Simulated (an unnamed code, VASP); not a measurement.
# GaN in VASP and in the unnamed code

The input INCAR:

```
SYSTEM = GaN
ALGO     = Normal         ! electronic algorithm
EDIFF    = 1E-6           ! SCF threshold, eV
ENCUT    = 520            ! plane-wave cutoff, eV
ISIF     = 2              ! what is computed and relaxed
ISMEAR   = 0              ! smearing method
LASPH    = .TRUE.         ! aspherical terms in the spheres
LCHARG   = .FALSE.        ! write CHGCAR
LREAL    = .FALSE.        ! projectors in reciprocal space
LWAVE    = .FALSE.        ! write WAVECAR
NBANDS   = 16             ! bands
NELM     = 80             ! most SCF steps
PREC     = Accurate       ! precision mode
SIGMA    = 0.01           ! smearing width, eV
```

The input KPOINTS:

```
k-points
0
G
  10 10 10
  0 0 0
```

POSCAR

```
GaN
1.0
    0.0000000000      2.2424542489      2.2424542489
    2.2424542489      0.0000000000      2.2424542489
    2.2424542489      2.2424542489      0.0000000000
Ga N
1 1
Direct
    0.0000000000      0.0000000000      0.0000000000
    0.7500000000      0.7500000000      0.7500000000
```

Input for the unnamed code:

```yaml
crystal:
  lattice:
    - [0.0, 2.2424542489, 2.2424542489]
    - [2.2424542489, 0.0, 2.2424542489]
    - [2.2424542489, 2.2424542489, 0.0]
  atoms:
    - { symbol: Ga, position: [0.0, 0.0, 0.0] }
    - { symbol: "N", position: [0.75, 0.75, 0.75] }
basis:
  ecutwfc: 420
kpoints:
  mp_grid: { grid: [10, 10, 10] }
hamiltonian:
  xc: lda
scf:
  occupations: { method: fixed }
output:
  forces: true
  stress: true
  eigenvalues: true
```

Alike in both runs: task single point; functional LDA; k mesh 10 × 10 × 10; no spin polarisation.

|  | VASP | unnamed code |
| --- | --- | --- |
| version | VASP 6.6.1 | unnamed code |
| potentials or method | VASP PAW LDA potentials, release 64 (Ga_d, N) | scalar-relativistic, plane waves, PAW |
| plane-wave cutoff (eV) | 520 | 420 |
| occupations | gaussian, width 0.01 eV | fixed |
| valence electrons in the cell | 18 | 18 |

|  | VASP | unnamed code | unnamed code less VASP |
| --- | --- | --- | --- |
| gap on the k mesh at the Fermi level (eV) | 1.84 | 1.83 | -0.015 |
| least direct gap on the mesh (eV) | 1.84 | 1.83 | -0.015 |
| pressure (GPa) | -2.8 | -3.8 | -1.04 |

LDA's correlation is that of Perdew and Zunger in VASP and of Perdew and Wang (1992) in the unnamed code.

How long it took:

|  | VASP | unnamed code |
| --- | --- | --- |
| wall time | not given | 1.1 s |
| run on | 1 core | 1 thread |
| processor | Intel Xeon Platinum 8259CL (Skylake/Cascade Lake) | Intel Xeon Platinum 8488C (Sapphire Rapids) |
| launch command | `mpirun -np 1 vasp_std > vasp.out` | `dft run input.yaml --threads 1 --pin off --max-ram 3072MiB --backend cpu --events-out ev --progress --plain --runs-dir out` |

Each run was timed once on a shared host, so it is rough. A run may also have computed things that aren't shown. The unnamed code was a development build. These times show the scale of the cost.
